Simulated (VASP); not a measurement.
# PbSe2 (R-3m) in VASP: notebook, part 2 of 2

VASP 6.6.1.

### Step 3. Single point, PBE (26.55 Å³/atom)

This run uses another cell than the first one, of 26.55 Å³/atom.

File INCAR:

```
SYSTEM = PbSe2
  PREC = Accurate
  ENCUT = 500
  EDIFF = 1E-6
  ISMEAR = 0
  SIGMA = 0.05
  LREAL = .FALSE.
  LASPH = .TRUE.
  NELM = 120
  ALGO = Normal
  ISIF = 2
  LWAVE = .FALSE.
  LCHARG = .TRUE.
  GGA = PE
  LELF = .TRUE.
  LVHAR = .TRUE.
  NBANDS = 20
  GGA_COMPAT = .FALSE.
```

File KPOINTS:

```
regular mesh
0
G
  10 10 10
  0 0 0
```

File POSCAR:

```
PbSe2
1.0
    2.0189052094      1.1656154661      5.6403073873
   -2.0189052094      1.1656154661      5.6403073873
    0.0000000000     -2.3312309322      5.6403073873
Pb Se
1 2
Direct
    0.0000000000      0.0000000000      0.0000000000
    0.2300620494      0.2300620494      0.2300620494
    0.7699379506      0.7699379506      0.7699379506
```

Potentials or basis: VASP PAW PBE potentials, release 64 (Pb_d, Se).

On the command line:

```console
$ cat potpaw_PBE.64/Pb_d/POTCAR potpaw_PBE.64/Se/POTCAR > POTCAR
$ mpirun -np 1 vasp_std > vasp.out
```

OUTCAR:

```text
SYSTEM = PbSe2
   PREC = Accurate
   ENCUT = 500
   EDIFF = 1E-6
   ISMEAR = 0
   LREAL = .FALSE.
   LASPH = .TRUE.
   NELM = 120
   ISIF = 2
   GGA = PE

 ion  position               nearest neighbor table
   1  0.000  0.000  0.000-   3 2.91   2 2.91   3 2.91   3 2.91   2 2.91   2 2.91
   2  0.230  0.230  0.230-   1 2.91   1 2.91   1 2.91
   3  0.770  0.770  0.770-   1 2.91   1 2.91   1 2.91

  LATTYP: Found a trigonal (rhomboedric) cell.
 ALAT       =     6.1030897980
 COS(alpha) =     0.7811420470

  Lattice vectors:

 A1 = (   2.0189052094,   1.1656154661,   5.6403073873)
 A2 = (  -2.0189052094,   1.1656154661,   5.6403073873)
 A3 = (   0.0000000000,  -2.3312309322,   5.6403073873)

Analysis of symmetry for initial positions (statically):
=====================================================================
 Subroutine PRICEL returns:
 Original cell was already a primitive cell.

 Routine SETGRP: Setting up the symmetry group for a
 trigonal (rhombohedral) supercell.

 Subroutine GETGRP returns: Found 12 space group operations
 (whereof 12 operations were pure point group operations)
 out of a pool of 12 trial point group operations.

The static configuration has the point symmetry D_3d.

Analysis of symmetry for dynamics (positions and initial velocities):
=====================================================================
 Subroutine PRICEL returns:
 Original cell was already a primitive cell.

 Routine SETGRP: Setting up the symmetry group for a
 trigonal (rhombohedral) supercell.

 Subroutine GETGRP returns: Found 12 space group operations
 (whereof 12 operations were pure point group operations)
 out of a pool of 12 trial point group operations.

The dynamic configuration has the point symmetry D_3d.

 Subroutine INISYM returns: Found 12 space group operations
 (whereof 12 operations are pure point group operations),
 and found     1 'primitive' translations

----------------------------------------------------------------------------------------

                                     Primitive cell

  volume of cell :      79.6389

  direct lattice vectors                    reciprocal lattice vectors
     2.018905209  1.165615466  5.640307387     0.247658978  0.142985977  0.059098434
    -2.018905209  1.165615466  5.640307387    -0.247658978  0.142985977  0.059098434
     0.000000000 -2.331230932  5.640307387     0.000000000 -0.285971955  0.059098434

  length of vectors
     6.103089798  6.103089798  6.103089798     0.292014698  0.292014698  0.292014698

  position of ions in fractional coordinates (direct lattice)
     0.000000000  0.000000000  0.000000000
     0.230062049  0.230062049  0.230062049
     0.769937951  0.769937951  0.769937951

  ion indices of the primitive-cell ions
   primitive index   ion index
                 1           1
                 2           2
                 3           3

----------------------------------------------------------------------------------------

 KPOINTS: regular mesh

Automatic generation of k-mesh.
 Grid dimensions read from file:
 generate k-points for:   10   10   10

 Generating k-lattice:

  Cartesian coordinates                     Fractional coordinates (reciprocal lattice)
     0.024765898  0.014298598  0.005909843     0.100000000  0.000000000  0.000000000
    -0.024765898  0.014298598  0.005909843     0.000000000  0.100000000  0.000000000
     0.000000000 -0.028597195  0.005909843     0.000000000  0.000000000  0.100000000

  Length of vectors
     0.029201470  0.029201470  0.029201470

  Shift w.r.t. Gamma in fractional coordinates (k-lattice)
     0.000000000  0.000000000  0.000000000

 Subroutine IBZKPT returns following result:
 ===========================================

 Found    116 irreducible k-points:

 Following reciprocal coordinates:
            Coordinates               Weight
  0.000000  0.000000  0.000000      1.000000
  0.100000 -0.000000  0.000000      6.000000
  0.200000 -0.000000  0.000000      6.000000
  0.300000  0.000000  0.000000      6.000000
  0.400000  0.000000  0.000000      6.000000
  0.500000  0.000000  0.000000      3.000000
[... 16 lines left out ...]
  0.300000  0.300000  0.000000      6.000000
  0.400000  0.300000  0.000000     12.000000
 [... further k-points ...]
   k-points           NKPTS =    116   k-points in BZ     NKDIM =    116   number of bands    NBANDS=     20
   number of dos      NEDOS =    301   number of ions     NIONS =      3
   total plane-waves  NPLWV = 110592
   dimension x,y,z NGX =    48 NGY =   48 NGZ =   48
   dimension x,y,z NGXF=    96 NGYF=   96 NGZF=   96
   ions per type =               1   2
   NGX,Y,Z   is equivalent  to a cutoff of  13.08, 13.08, 13.08 a.u.
   NGXF,Y,Z  is equivalent  to a cutoff of  26.15, 26.15, 26.15 a.u.
 SYSTEM =  PbSe2
   PREC   = accura    normal or accurate (medium, high low for compatibility)
   ISTART =      0    job   : 0-new  1-cont  2-samecut
   ICHARG =      2    charge: 1-file 2-atom 10-const
   ISPIN  =      1    spin polarized calculation?
   LNONCOLLINEAR =      F non collinear calculations
   LSORBIT =      F    spin-orbit coupling
   LASPH  =      T    aspherical Exc in radial PAW
   ENCUT  =  500.0 eV  36.75 Ry    6.06 a.u.  11.13 11.13 11.13*2*pi/ulx,y,z
   NELM   =    120;   NELMIN=  2; NELMDL= -5     # of ELM steps
   EDIFF  = 0.1E-05   stopping-criterion for ELM
   LREAL  =      F    real-space projection
   EDIFFG = 0.1E-04   stopping-criterion for IOM
   NSW    =      0    number of steps for IOM
   IBRION =     -1    ionic relax: 0-MD 1-quasi-New 2-CG
   NFREE  =      0    steps in history (QN), initial steepest desc. (CG)
   ISIF   =      2    stress and relaxation
   ISYM   =      2    0-nonsym 1-usesym 2-fastsym
   POTIM  = 0.5000    time-step for ionic-motion
   TEBEG  =    0.0;   TEEND  =   0.0 temperature during run
   PSTRESS=    0.0 pullay stress
   NELECT =      26.0000    total number of electrons
   NUPDOWN=      -1.0000    fix difference up-down
   EMIN   =  10.00;   EMAX   =-10.00  energy-range for DOS
   EFERMI =   0.00;   METHOD = LEGACY
   ISMEAR =     0;   SIGMA  =   0.05  broadening in eV -4-tet -1-fermi 0-gaus
   EFERMI_NEDOS =   21; number of points for ismear=-14 and -15
   IALGO  =     38    algorithm
   IMIX   =      4    mixing-type and parameters
     AMIX     =   0.40;   BMIX     =  1.00
     AMIX_MAG =   1.60;   BMIX_MAG =  1.00
  volume/ion in A,a.u.               =      26.55       179.14
  Fermi-wavevector in a.u.,A,eV,Ry     =   1.127260  2.130213 17.289137  1.270716
  Thomas-Fermi vector in A             =   2.263946
   LORBIT       =      0    0 simple, 1 ext, 2 COOP (PROOUT), +10 PAW based schemes
   GGA     = PE    functional components
   LHFCALC =     F    Hartree Fock is set to
   AEXX    =    0.0000 exact exchange contribution
   IVDW    =     0    specifies the selected vdW correction
   LEPSILON=     F    determine dielectric tensor
   LRPA    =     F    only Hartree local field effects (RPA)
 non-spin polarized calculation
 Gauss-broadening in eV      SIGMA  =   0.05
  energy-cutoff  :      500.00
  volume of cell :       79.64
 maximum number of plane-waves:      2061
 NGX is ok and might be reduce to    48
   NGX = 23   NGY = 23   NGZ = 23

 number of electron      25.9999999 magnetization

 Free energy of the ion-electron system (eV)
  ---------------------------------------------------
  ext. energy  EPLUGINS =         0.00000000
  ---------------------------------------------------
  free energy    TOTEN  =       -10.69199260 eV

  energy without entropy =      -10.68846021  energy(sigma->0) =      -10.69022640

 E-fermi :   4.3957     XC(G=0):  -9.6489

 val. band max:        4.3925326574   @ k =   0.2000   0.1000   0.0000
 cond. band min:       4.3960206016   @ k =   0.5000   0.5000   0.2000
 fundamental gap:      0.0034879442
 Fermi energy:         4.3957265305

 k-point     1 :       0.0000    0.0000    0.0000
  band No.  band energies     occupation
      1     -12.1727      2.00000
      2     -12.1727      2.00000
      3     -12.1362      2.00000
      4     -12.1046      2.00000
      5     -12.1046      2.00000
      6      -9.5218      2.00000
[... 12 lines left out ...]
     19      12.3282      0.00000
[... 513 lines left out ...]
      4     -12.0972      2.00000
      5     -12.0810      2.00000
      6      -8.4638      2.00000
[... 12 lines left out ...]
     19      13.0904      0.00000
     20      13.7012      0.00000

 [... further k-points ...]

------------------------ aborting loop because EDIFF is reached ----------------------------------------

  FORCE on cell =-STRESS in cart. coord.  units (eV):
  Direction    XX          YY          ZZ          XY          YZ          ZX
  --------------------------------------------------------------------------------------
  -------------------------------------------------------------------------------------
  Total        0.9354804      0.9354804      0.8613111      0.0000000      0.0000000      0.0000000
  in kB       18.8200176     18.8200176     17.3278767      0.0000000      0.0000000      0.0000000
  external PRESSURE =      18.3226373 kB  Pullay stress =       0.0000000 kB

 VOLUME and BASIS-vectors are now :
 -----------------------------------------------------------------------------
  energy-cutoff  :      500.00
  volume of cell :       79.64
      direct lattice vectors                 reciprocal lattice vectors
     2.018905209  1.165615466  5.640307387     0.247658978  0.142985977  0.059098434
    -2.018905209  1.165615466  5.640307387    -0.247658978  0.142985977  0.059098434
     0.000000000 -2.331230932  5.640307387     0.000000000 -0.285971955  0.059098434

 POSITION                                       TOTAL-FORCE (eV/Angst)
 -----------------------------------------------------------------------------------
      0.00000      0.00000      0.00000         0.000000     -0.000000      0.000000
      0.00000      0.00000      3.89286         0.000000      0.000000     -0.008225
      0.00000      0.00000     13.02806         0.000000     -0.000000      0.008225
 -----------------------------------------------------------------------------------
    total drift:                               -0.000000     -0.000000     -0.000000

  FREE ENERGIE OF THE ION-ELECTRON SYSTEM (eV)
  ---------------------------------------------------
  free  energy   TOTEN  =       -10.6919926008 eV

  energy  without entropy=      -10.6884602079  energy(sigma->0) =      -10.69022640
```

Wall time 8.5 min (1 thread of Intel Xeon 8259CL, shared host); peak memory 0.43 GiB.

Results:

```yaml
Free_energy: -10.6920 eV
Pressure: 1.8 GPa
Largest_force: 0.008 eV/Å
Band_gap_on_the_k_mesh: zero (bands 13 and 14 overlap by 0.78 eV)
```

Forces in eV/Å, atoms in the order of the input:
```
Pb   0.000  0.000  0.000
Se   0.000  0.000 -0.008
Se   0.000  0.000  0.008
```

Stress tensor (GPa, compression positive):
```
1.88 0.00 0.00
0.00 1.88 0.00
0.00 0.00 1.73
```

Levels at points of the mesh, in eV from the Fermi level:
| k point | band 9 | band 10 | band 11 | band 12 | band 13 | band 14 | band 15 | band 16 | band 17 | band 18 |
| --- | --- | --- | --- | --- | --- | --- | --- | --- | --- | --- |
| (0.00, 0.00, 0.00) | -1.13 | -1.13 | -0.89 | -0.70 | -0.53 | -0.53 | 3.31 | 3.84 | 3.84 | 7.71 |
| (0.50, 0.00, 0.00) | -4.28 | -2.91 | -2.52 | -1.79 | -1.72 | 0.81 | 3.20 | 5.31 | 5.51 | 7.04 |
| (0.50, 0.50, 0.00) | -4.79 | -2.81 | -1.71 | -1.45 | 0.01 | 0.12 | 2.70 | 3.97 | 5.08 | 5.54 |
| (0.50, 0.50, 0.50) | -2.65 | -1.50 | -1.50 | -0.16 | -0.16 | 1.94 | 2.73 | 4.27 | 4.27 | 5.83 |

Caveat: semilocal functionals underestimate gaps, so a narrow gap can read as zero; spin-orbit coupling is left out, which moves the levels of the heavy elements.
